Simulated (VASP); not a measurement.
Write the native input for VASP 6.6.1 that does the following.

* Task: single point
* Functional: PBE
* Potentials or basis: VASP PAW PBE potentials, release 64 (Li_sv)
* Cutoff: 520 eV
* k mesh: 6 × 6 × 1
* Occupations: gaussian, width 0.1 eV
* Spin: no spin polarisation
* Dipole correction: yes
* Further INCAR settings: ALGO = Normal; EDIFF = 1e-06; NBANDS = 10

The structure of Li lies in POSCAR:

```
Li
1.0
    3.6189360000      0.0000000000      0.0000000000
   -1.8094680000      3.1340910000      0.0000000000
    0.0000000000      0.0000000000     15.0000000000
Li
2
Direct
    0.6666666700      0.3333333300      0.4996770900
    0.3333333300      0.6666666700      0.5003229100
```

One way to write it, as run:

INCAR

```
PREC = Accurate ; ENCUT = 520
EDIFF = 1E-6 ; ISMEAR = 0
SIGMA = 0.1 ; LREAL = F
LASPH = T ; NELM = 100
ALGO = Normal ; ISIF = 2
LWAVE = F ; LCHARG = F
LDIPOL = T ; IDIPOL = 3
DIPOL = 0.5 0.5 0.500 ; GGA = PE
NBANDS = 10
```

KPOINTS

```
Automatic mesh
0
Gamma
  6 6 1
```

Potentials or basis: VASP PAW PBE potentials, release 64 (Li_sv).

Run with:

```sh
$ cat potpaw_PBE.64/Li_sv/POTCAR > POTCAR
$ mpirun -np 1 vasp_std > vasp.out
```

It gave:

```yaml
Largest_force: 0.024 eV/Å
Band_gap_on_the_k_mesh: zero (band 3 reaches -2.64 eV, above the bottom of band 4 at -2.82 eV)
```

It took 32 s on 1 thread of Intel Xeon 8259CL (shared host), peak memory 0.25 GiB.
